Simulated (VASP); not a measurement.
Input of a VASP 6.6.1 run:

The input INCAR:

```
SYSTEM = AlBSb3P2
PREC = Accurate
ENCUT = 500
EDIFF = 1E-7
ISMEAR = 0
SIGMA = 0.2
LREAL = .FALSE.
LASPH = .TRUE.
NELM = 120
ALGO = Normal
ISIF = 3
LWAVE = .FALSE.
LCHARG = .FALSE.
GGA = PE
IBRION = 2
NSW = 36
EDIFFG = -0.08
GGA_COMPAT = .FALSE.
NELMIN = 4
```

KPOINTS

```
Automatic mesh
0
G
  3 3 3
  0 0 0
```

Contents of POSCAR:

```
AlBSb3P2
1.0
    5.2484250300      0.0000000000      0.0000000000
    0.0000000000      5.2484250300      0.0000000000
    0.0000000000      0.0000000000      5.8289362300
Al B Sb P
1 1 3 2
Direct
    0.0000000000      0.0000000000      0.0000000000
    0.5000000000      0.5000000000      0.5000000000
    0.0000000000      0.5000000000      0.0000000000
    0.5000000000      0.0000000000      0.0000000000
    0.5000000000      0.5000000000      0.0000000000
    0.0000000000      0.0000000000      0.2893773500
    0.0000000000      0.0000000000      0.7106226500
```

Potentials or basis: VASP PAW PBE potentials, release 64 (Al, B, Sb, P).

Run with:

```bash
$ cat potpaw_PBE.64/Al/POTCAR potpaw_PBE.64/B/POTCAR potpaw_PBE.64/Sb/POTCAR potpaw_PBE.64/P/POTCAR > POTCAR
$ mpirun -np 1 vasp_std > vasp.out
```

Task: Estimate the relaxed cell.

Result: a = 5.796 Å, b = 5.796 Å, c = 6.667 Å, α = 90.00°, β = 90.00°, γ = 90.00°.

Task: Predict the band gap on the k mesh.

Result: Zero (an odd number of electrons rules out a gap without spin polarisation).

Task: What does it give for the space group after relaxing (to 0.1 Å)?

Result: P4/mmm (No. 123).

Task: What does it give for the relaxed volume?

Result: 31.99 Å³/atom.

Final structure:
```yaml
crystal:
  lattice:
    - [5.79605, 0.00000, 0.00000]
    - [0.00000, 5.79605, 0.00000]
    - [0.00000, 0.00000, 6.66651]
  atoms:
    - { symbol: Al, position: [0.00000, 0.00000, 0.00000] }
    - { symbol: B, position: [0.50000, 0.50000, 0.50000] }
    - { symbol: Sb, position: [0.00000, 0.50000, 0.00000] }
    - { symbol: Sb, position: [0.50000, 0.00000, 0.00000] }
    - { symbol: Sb, position: [0.50000, 0.50000, 0.00000] }
    - { symbol: P, position: [0.00000, 0.00000, 0.35492] }
    - { symbol: P, position: [0.00000, 0.00000, 0.64508] }
```

Caveat: the k points lie up to 0.36 Å⁻¹ apart in the final cell, too coarse for converged energies and pressures of a metal; the volume moved by over 15 % at a fixed basis, so the end points are rough; spin-orbit coupling is left out, which moves the levels of the heavy elements; an odd number of electrons without spin polarisation forces a metal; a magnetic or distorted state may lie lower.

The PBE cell relaxation behind this (7 atoms in its input) took 9.4 min (wall time) on one MPI rank of Intel Xeon (Emerald Rapids). The host was shared with other jobs, which can slow a run.
